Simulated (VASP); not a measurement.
# AlB2N3 (P-1) in VASP: further runs

Runs on AlB2N3. Level: PBE. Tasks: single point.

All numbers are computed with VASP 6.6.1; they aren't measurements. Logs are shortened: lines on timing, memory, paths and dates and some standing lists are left out, and cuts for length are marked.

## 1. The cell of the first run

The typed cell holds 12 atoms: a = 4.684 Å, b = 4.667 Å, c = 6.910 Å, α = 87.97°, β = 91.82°, γ = 120.13°.

## 2. Single point, PBE

INCAR

```
  ALGO = Normal
  EDIFF = 1E-6
  ENCUT = 520
  GGA = PE
  ISIF = 2
  ISMEAR = 0
  LASPH = T
  LCHARG = T
  LELF = T
  LREAL = F
  LVHAR = T
  LWAVE = F
  NBANDS = 36
  NELM = 60
  PREC = Accurate
  SIGMA = 0.1
```

KPOINTS

```
k-points
0
Gamma
  3 3 2
```

POSCAR

```
AlB2N3
1.0
    0.0004048550      4.6834631652      0.0759997545
    4.0362318394     -2.3418119892     -0.0846530793
    0.0759828516     -0.1079042038     -6.9090240859
Al B N
2 4 6
Direct
    0.1954069245      0.0057401542      0.8562871919
    0.8045963260     -0.0057403950      0.1437253396
    0.5060112954      0.6681259441      0.7888737204
    0.8463353083      0.3487517839      0.7888547124
    0.1536668940      0.6512524970      0.2111536682
    0.4939818721      0.3318691299      0.2111301781
    0.4411437213      0.6107646489      0.2226166787
    0.2063710427     -0.0063818454      0.1571165362
    0.8214812924      0.3713747468      0.2231694718
    0.1785160753      0.6286253493      0.7768272176
    0.7936299127      0.0063753807      0.8428777091
    0.5588593352      0.3892426059      0.7773675759
```

Potentials or basis: VASP PAW PBE potentials, release 64 (Al, B, N).

Started as:

```
$ cat potpaw_PBE.64/Al/POTCAR potpaw_PBE.64/B/POTCAR potpaw_PBE.64/N/POTCAR > POTCAR
$ mpirun -np 1 vasp_std > vasp.out
```

OUTCAR:

```text
EDIFF = 1E-6
   ENCUT = 520
   GGA = PE
   ISIF = 2
   ISMEAR = 0
   LASPH = T
   LREAL = F
   NELM = 60
   PREC = Accurate

 ion  position               nearest neighbor table
   1  0.195  0.006  0.856-  12 1.82  10 1.83  11 1.88   8 2.08   3 2.69   4 2.69   4 2.70   3 2.70
                             2 2.72
   2  0.805  0.994  0.144-   7 1.82   9 1.83   8 1.88  11 2.08   6 2.69   5 2.69   5 2.70   6 2.70
                             1 2.72
   3  0.506  0.668  0.789-  12 1.45  10 1.45  11 1.52   1 2.69   1 2.70
   4  0.846  0.349  0.789-  10 1.45  12 1.45  11 1.52   1 2.69   1 2.70
   5  0.154  0.651  0.211-   9 1.45   7 1.45   8 1.52   2 2.69   2 2.70
   6  0.494  0.332  0.211-   7 1.45   9 1.45   8 1.52   2 2.69   2 2.70
   7  0.441  0.611  0.223-   6 1.45   5 1.45   2 1.82
   8  0.206  0.994  0.157-   5 1.52   6 1.52   2 1.88   1 2.08
   9  0.821  0.371  0.223-   5 1.45   6 1.45   2 1.83
  10  0.179  0.629  0.777-   4 1.45   3 1.45   1 1.83
  11  0.794  0.006  0.843-   4 1.52   3 1.52   1 1.88   2 2.08
  12  0.559  0.389  0.777-   3 1.45   4 1.45   1 1.82

  LATTYP: Found a triclinic cell.
 ALAT       =     4.6671636995
 B/A-ratio  =     0.9998949537
 C/A-ratio  =     1.4806175330
 COS(alpha) =     0.0035297397
 COS(beta)  =     0.0354789223
 COS(gamma) =     0.4963160394

  Lattice vectors:

 A1 = (  -4.0362318394,   2.3418119892,   0.0846530793)
 A2 = (  -4.0366366944,  -2.3416511760,   0.0086533248)
 A3 = (  -0.0759828516,   0.1079042038,   6.9090240859)

Analysis of symmetry for initial positions (statically):
=====================================================================
 Subroutine PRICEL returns:
 Original cell was already a primitive cell.

 Routine SETGRP: Setting up the symmetry group for a
 triclinic supercell.

 Subroutine GETGRP returns: Found  1 space group operations
 (whereof  1 operations were pure point group operations)
 out of a pool of  2 trial point group operations.

The static configuration has the point symmetry C_1 .

Analysis of symmetry for dynamics (positions and initial velocities):
=====================================================================
 Subroutine PRICEL returns:
 Original cell was already a primitive cell.

 Routine SETGRP: Setting up the symmetry group for a
 triclinic supercell.

 Subroutine GETGRP returns: Found  1 space group operations
 (whereof  1 operations were pure point group operations)
 out of a pool of  2 trial point group operations.

The dynamic configuration has the point symmetry C_1 .

 Subroutine INISYM returns: Found  1 space group operations
 (whereof  1 operations are pure point group operations),
 and found     1 'primitive' translations

----------------------------------------------------------------------------------------

                                     Primitive cell

  volume of cell :     130.5619

  direct lattice vectors                    reciprocal lattice vectors
     0.000404855  4.683463165  0.075999755     0.123853157  0.213538521 -0.001972925
     4.036231839 -2.341811989 -0.084653079     0.247774918 -0.000065653  0.002725961
     0.075982852 -0.107904204 -6.909024086    -0.001673478  0.002349743 -0.144793344

  length of vectors
     4.684079776  4.667163700  6.910284403     0.246864734  0.247789921  0.144822078

  position of ions in fractional coordinates (direct lattice)
     0.195406924  0.005740154  0.856287192
     0.804596326  0.994259605  0.143725340
     0.506011295  0.668125944  0.788873720
     0.846335308  0.348751784  0.788854712
     0.153666894  0.651252497  0.211153668
     0.493981872  0.331869130  0.211130178
     0.441143721  0.610764649  0.222616679
     0.206371043  0.993618155  0.157116536
     0.821481292  0.371374747  0.223169472
     0.178516075  0.628625349  0.776827218
     0.793629913  0.006375381  0.842877709
     0.558859335  0.389242606  0.777367576

  ion indices of the primitive-cell ions
   primitive index   ion index
                 1           1
                 2           2
                 3           3
                 4           4
                 5           5
                 6           6
                 7           7
                 8           8
                 9           9
                10          10
                11          11
                12          12

----------------------------------------------------------------------------------------

 KPOINTS: k-points

Automatic generation of k-mesh.
 Grid dimensions read from file:
 generate k-points for:    3    3    2

 Generating k-lattice:

  Cartesian coordinates                     Fractional coordinates (reciprocal lattice)
     0.041284386  0.071179507 -0.000657642     0.333333333 -0.000000000  0.000000000
     0.082591639 -0.000021884  0.000908654     0.000000000  0.333333333 -0.000000000
    -0.000836739  0.001174872 -0.072396672     0.000000000  0.000000000  0.500000000

  Length of vectors
     0.082288245  0.082596640  0.072411039

  Shift w.r.t. Gamma in fractional coordinates (k-lattice)
     0.000000000  0.000000000  0.000000000

 Subroutine IBZKPT returns following result:
 ===========================================

 Found     10 irreducible k-points:

 Following reciprocal coordinates:
            Coordinates               Weight
  0.000000  0.000000  0.000000      1.000000
  0.333333  0.000000 -0.000000      2.000000
  0.000000  0.333333 -0.000000      2.000000
  0.333333  0.333333 -0.000000      2.000000
 -0.333333  0.333333 -0.000000      2.000000
 -0.000000  0.000000  0.500000      1.000000
  0.333333  0.000000  0.500000      2.000000
 -0.000000  0.333333  0.500000      2.000000
  0.333333  0.333333  0.500000      2.000000
 -0.333333  0.333333  0.500000      2.000000
   k-points           NKPTS =     10   k-points in BZ     NKDIM =     10   number of bands    NBANDS=     36
   number of dos      NEDOS =    301   number of ions     NIONS =     12
   total plane-waves  NPLWV =  69984
   dimension x,y,z NGX =    36 NGY =   36 NGZ =   54
   dimension x,y,z NGXF=    72 NGYF=   72 NGZF=  108
   ions per type =               2   4   6
   NGX,Y,Z   is equivalent  to a cutoff of  12.78, 12.82, 12.99 a.u.
   NGXF,Y,Z  is equivalent  to a cutoff of  25.55, 25.65, 25.98 a.u.
 SYSTEM =  unknown system
   PREC   = accura    normal or accurate (medium, high low for compatibility)
   ISTART =      0    job   : 0-new  1-cont  2-samecut
   ICHARG =      2    charge: 1-file 2-atom 10-const
   ISPIN  =      1    spin polarized calculation?
   LNONCOLLINEAR =      F non collinear calculations
   LSORBIT =      F    spin-orbit coupling
   LASPH  =      T    aspherical Exc in radial PAW
   ENCUT  =  520.0 eV  38.22 Ry    6.18 a.u.   8.71  8.68 12.85*2*pi/ulx,y,z
   NELM   =     60;   NELMIN=  2; NELMDL= -5     # of ELM steps
   EDIFF  = 0.1E-05   stopping-criterion for ELM
   LREAL  =      F    real-space projection
   EDIFFG = 0.1E-04   stopping-criterion for IOM
   NSW    =      0    number of steps for IOM
   IBRION =     -1    ionic relax: 0-MD 1-quasi-New 2-CG
   NFREE  =      0    steps in history (QN), initial steepest desc. (CG)
   ISIF   =      2    stress and relaxation
   ISYM   =      2    0-nonsym 1-usesym 2-fastsym
   POTIM  = 0.5000    time-step for ionic-motion
   TEBEG  =    0.0;   TEEND  =   0.0 temperature during run
   PSTRESS=    0.0 pullay stress
   NELECT =      48.0000    total number of electrons
   NUPDOWN=      -1.0000    fix difference up-down
   EMIN   =  10.00;   EMAX   =-10.00  energy-range for DOS
   EFERMI =   0.00;   METHOD = LEGACY
   ISMEAR =     0;   SIGMA  =   0.10  broadening in eV -4-tet -1-fermi 0-gaus
   EFERMI_NEDOS =   21; number of points for ismear=-14 and -15
   IALGO  =     38    algorithm
   IMIX   =      4    mixing-type and parameters
     AMIX     =   0.40;   BMIX     =  1.00
     AMIX_MAG =   1.60;   BMIX_MAG =  1.00
  volume/ion in A,a.u.               =      10.88        73.42
  Fermi-wavevector in a.u.,A,eV,Ry     =   1.172780  2.216232 18.713620  1.375412
  Thomas-Fermi vector in A             =   2.309203
   LORBIT       =      0    0 simple, 1 ext, 2 COOP (PROOUT), +10 PAW based schemes
   GGA     = PE    functional components
   LHFCALC =     F    Hartree Fock is set to
   AEXX    =    0.0000 exact exchange contribution
   IVDW    =     0    specifies the selected vdW correction
   LEPSILON=     F    determine dielectric tensor
   LRPA    =     F    only Hartree local field effects (RPA)
 non-spin polarized calculation
 Gauss-broadening in eV      SIGMA  =   0.10
  energy-cutoff  :      520.00
  volume of cell :      130.56
 maximum number of plane-waves:      3530
   NGX = 17   NGY = 17   NGZ = 25

 number of electron      48.0000002 magnetization

 Free energy of the ion-electron system (eV)
  ---------------------------------------------------
  ext. energy  EPLUGINS =         0.00000000
  ---------------------------------------------------
  free energy    TOTEN  =       -97.38836739 eV

  energy without entropy =      -97.38836739  energy(sigma->0) =      -97.38836739

 E-fermi :   3.2796     XC(G=0):  -9.4649

 val. band max:        2.8117784865   @ k =  -0.0000   0.0000   0.5000
 cond. band min:       6.5437827406   @ k =  -0.0000   0.0000   0.5000
 fundamental gap:      3.7320042540
 Fermi energy:         3.2796248950

 k-point     1 :       0.0000    0.0000    0.0000
  band No.  band energies     occupation
      1     -14.3380      2.00000
      2     -13.5968      2.00000
      3     -11.1798      2.00000
      4     -11.0702      2.00000
      5     -10.8966      2.00000
      6     -10.8471      2.00000
[... 28 lines left out ...]
     35      12.6057      0.00000
     36      13.1996      0.00000
[... 320 lines left out ...]
      6     -11.1282      2.00000
[... 28 lines left out ...]
     35      12.6217      0.00000
     36      13.0209      0.00000

------------------------ aborting loop because EDIFF is reached ----------------------------------------

  FORCE on cell =-STRESS in cart. coord.  units (eV):
  Direction    XX          YY          ZZ          XY          YZ          ZX
  --------------------------------------------------------------------------------------
  -------------------------------------------------------------------------------------
  Total       -0.0281788     -0.1097383     -0.0260654      0.0023217      0.0724383     -0.0020985
  in kB       -0.3457940     -1.3466424     -0.3198595      0.0284904      0.8889199     -0.0257518
  external PRESSURE =      -0.6707653 kB  Pullay stress =       0.0000000 kB

 VOLUME and BASIS-vectors are now :
 -----------------------------------------------------------------------------
  energy-cutoff  :      520.00
  volume of cell :      130.56
      direct lattice vectors                 reciprocal lattice vectors
     0.000404855  4.683463165  0.075999755     0.123853157  0.213538521 -0.001972925
     4.036231839 -2.341811989 -0.084653079     0.247774918 -0.000065653  0.002725961
     0.075982852 -0.107904204 -6.909024086    -0.001673478  0.002349743 -0.144793344

 POSITION                                       TOTAL-FORCE (eV/Angst)
 -----------------------------------------------------------------------------------
      0.08831      0.80934     -5.90174        -0.001776     -0.002615     -0.000323
      4.02431      1.42442     -1.01602         0.002333      0.003039      0.002024
      2.75686      0.72014     -5.46845         0.009648     -0.004447      0.005021
      1.46793      3.06195     -5.41542        -0.011110     -0.006921      0.006099
      2.64471     -0.82820     -1.50232         0.010325      0.006760     -0.004773
      1.35574      1.51359     -1.44925        -0.009022      0.005000     -0.004167
      2.48228      0.61176     -1.55624         0.009719     -0.001596      0.008993
      4.02249     -1.37729     -1.15395         0.000613     -0.019042      0.011021
      1.51624      2.95361     -1.51089        -0.012858      0.003195      0.011774
      2.59638     -0.71987     -5.40677         0.013278     -0.003164     -0.012712
      0.09010      3.61106     -5.76369         0.000461      0.018514     -0.012366
      1.63037      1.62198     -5.36133        -0.011611      0.001278     -0.010592
 -----------------------------------------------------------------------------------
    total drift:                                0.000000     -0.000055      0.000053

  FREE ENERGIE OF THE ION-ELECTRON SYSTEM (eV)
  ---------------------------------------------------
  free  energy   TOTEN  =       -97.3883673919 eV

  energy  without entropy=      -97.3883673919  energy(sigma->0) =      -97.38836739
```

Wall time 30 s (1 thread of Intel Xeon 6975P-C (Granite Rapids), shared host); peak memory 0.25 GiB.

What came out:

* Free energy: -97.3884 eV
* Pressure: -0.1 GPa
* Largest force: 0.022 eV/Å
* Band gap on the k mesh: 3.73 eV

Forces on the atoms (eV/Å):
```
Al  -0.002 -0.003  0.000
Al   0.002  0.003  0.002
B    0.010 -0.004  0.005
B   -0.011 -0.007  0.006
B    0.010  0.007 -0.005
B   -0.009  0.005 -0.004
N    0.010 -0.002  0.009
N    0.001 -0.019  0.011
N   -0.013  0.003  0.012
N    0.013 -0.003 -0.013
N    0.000  0.019 -0.012
N   -0.012  0.001 -0.011
```

Caveat: the k points lie up to 0.52 Å⁻¹ apart. A k mesh can miss the band edges.

## 3. Single point, PBE

INCAR

```
SYSTEM = AlB2N3
ALGO     = Normal         ! electronic algorithm
EDIFF    = 1E-6           ! SCF threshold, eV
ENCUT    = 520            ! plane-wave cutoff, eV
GGA      = PE             ! functional
ISIF     = 2              ! what is computed and relaxed
ISMEAR   = 0              ! smearing method
LASPH    = .TRUE.         ! aspherical terms in the spheres
LCHARG   = .FALSE.        ! write CHGCAR
LREAL    = .FALSE.        ! projectors in reciprocal space
LWAVE    = .FALSE.        ! write WAVECAR
NBANDS   = 36             ! bands
NELM     = 60             ! most SCF steps
PREC     = Accurate       ! precision mode
SIGMA    = 0.1            ! smearing width, eV
```

KPOINTS

```
k-points
0
G
  4 4 4
  0 0 0
```

POSCAR

```
AlB2N3
1.0
    4.6666734311      0.0000000000      0.0000000000
    2.3163882029      4.0517604436      0.0000000000
    0.0243915054      0.2684624984      6.9050245091
Al B N
2 4 6
Direct
    0.1954069245      0.8103332297      0.8562871919
    0.8045930755      0.1896667703      0.1437128081
    0.5060112954      0.1621146487      0.7888737204
    0.8463353083      0.5024164756      0.7888547124
    0.1536646917      0.4975835244      0.2111452876
    0.4939887046      0.8378853513      0.2111262796
    0.4411437213      0.1696209276      0.2226166787
    0.2063710427      0.7872471119      0.1571165362
    0.8214812924      0.5498934544      0.2231694718
    0.1785187076      0.4501065456      0.7768305282
    0.7936289573      0.2127528881      0.8428834638
    0.5588562787      0.8303790724      0.7773833213
```

Potentials or basis: VASP PAW PBE potentials, release 64 (Al, B, N).

Started as:

```
$ cat potpaw_PBE.64/Al/POTCAR potpaw_PBE.64/B/POTCAR potpaw_PBE.64/N/POTCAR > POTCAR
$ mpirun -np 1 vasp_std > vasp.out
```

It took 97 s on 1 thread of Intel Xeon 6975P-C (Granite Rapids), shared host; peak memory 0.32 GiB.

It converged, with:

| Property | Result |
| --- | --- |
| Free energy | -97.3853 eV |
| Pressure | -0.1 GPa |
| Largest force | 0.029 eV/Å |
| Band gap on the k mesh | 3.73 eV |

Forces in eV/Å, atoms in the order of the input:
```
Al  -0.004  0.002  0.000
Al   0.004 -0.002  0.000
B    0.006  0.005 -0.008
B   -0.010 -0.001 -0.009
B    0.010  0.001  0.009
B   -0.006 -0.005  0.008
N    0.011  0.001 -0.007
N   -0.011  0.020 -0.019
N   -0.007 -0.014 -0.009
N    0.007  0.014  0.009
N    0.011 -0.020  0.019
N   -0.011 -0.001  0.007
```

Stress tensor (GPa, compression positive):
```
-0.05  0.03 -0.04
 0.03 -0.09  0.07
-0.04  0.07 -0.04
```

Levels at points of the mesh, in eV from the valence-band top:
```tsv
k point	band 21	band 22	band 23	band 24	band 25	band 26	band 27	band 28
(0.00, 0.00, 0.00)	-1.17	-1.02	-0.50	-0.02	3.89	4.16	4.35	6.99
(0.50, 0.00, 0.00)	-1.52	-1.38	-1.28	-1.06	4.48	5.59	6.13	6.20
(0.00, 0.50, 0.00)	-1.53	-1.38	-1.30	-1.03	4.42	5.66	6.07	6.22
(0.50, 0.50, 0.00)	-1.15	-0.91	-0.40	-0.35	4.36	4.77	5.92	6.35
(0.00, 0.00, 0.50)	-1.10	-1.06	-0.43	0.00	3.73	3.97	5.87	6.02
(0.50, 0.00, 0.50)	-1.72	-1.44	-1.43	-1.12	4.39	5.71	5.82	6.23
(0.00, 0.50, 0.50)	-1.72	-1.44	-1.43	-1.13	4.45	5.67	5.84	6.20
(0.50, 0.50, 0.50)	-1.14	-0.98	-0.54	-0.37	4.29	4.47	6.23	6.75
```
